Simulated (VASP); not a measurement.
Write the native input for VASP 6.6.1 that does the following.

- Task: single point
- Functional: PBE
- Potentials or basis: VASP PAW PBE potentials, release 64 (Ga_d, Sb)
- Cutoff: 520 eV
- k mesh: 18 × 18 × 18
- Occupations: gaussian, width 0.15 eV
- Spin: no spin polarisation
- Dipole correction: no
- Further INCAR settings: ALGO = Normal; EDIFF = 1e-06; NBANDS = 16

The structure of GaSb lies in POSCAR:

```
GaSb
1.0
   -1.5215824886      2.5935342877      2.8815772072
    1.5215824886     -2.5935342877      2.8815772072
    1.5215824886      2.5935342877     -2.8815772072
Ga Sb
1 1
Direct
    0.0000000000      0.0000000000      0.0000000000
    0.5000000000      0.5000000000      0.0000000000
```

The input as run:

INCAR

```
  PREC = Accurate
  ENCUT = 520
  EDIFF = 1E-6
  ISMEAR = 0
  SIGMA = 0.15
  LREAL = F
  LASPH = T
  NELM = 80
  ALGO = Normal
  ISIF = 2
  LWAVE = F
  LCHARG = T
  GGA = PE
  LELF = T
  LVHAR = T
  NBANDS = 16
```

KPOINTS

```
regular mesh
0
Gamma
  18 18 18
```

Potentials or basis: VASP PAW PBE potentials, release 64 (Ga_d, Sb).

Command:

```console
$ cat potpaw_PBE.64/Ga_d/POTCAR potpaw_PBE.64/Sb/POTCAR > POTCAR
$ mpirun -np 1 vasp_std > vasp.out
```

Results of the run:

| Quantity | Value |
| --- | --- |
| Pressure | 3.5 GPa |
| Band gap on the k mesh | zero (bands 9 and 10 overlap by 5.37 eV) |

Caveat: the cell stands under pressure; spin-orbit coupling is left out, which moves the levels of the heavy elements.

Wall time 9.1 min on 1 thread of AMD EPYC 7R13, on a shared host, peak memory 0.72 GiB.
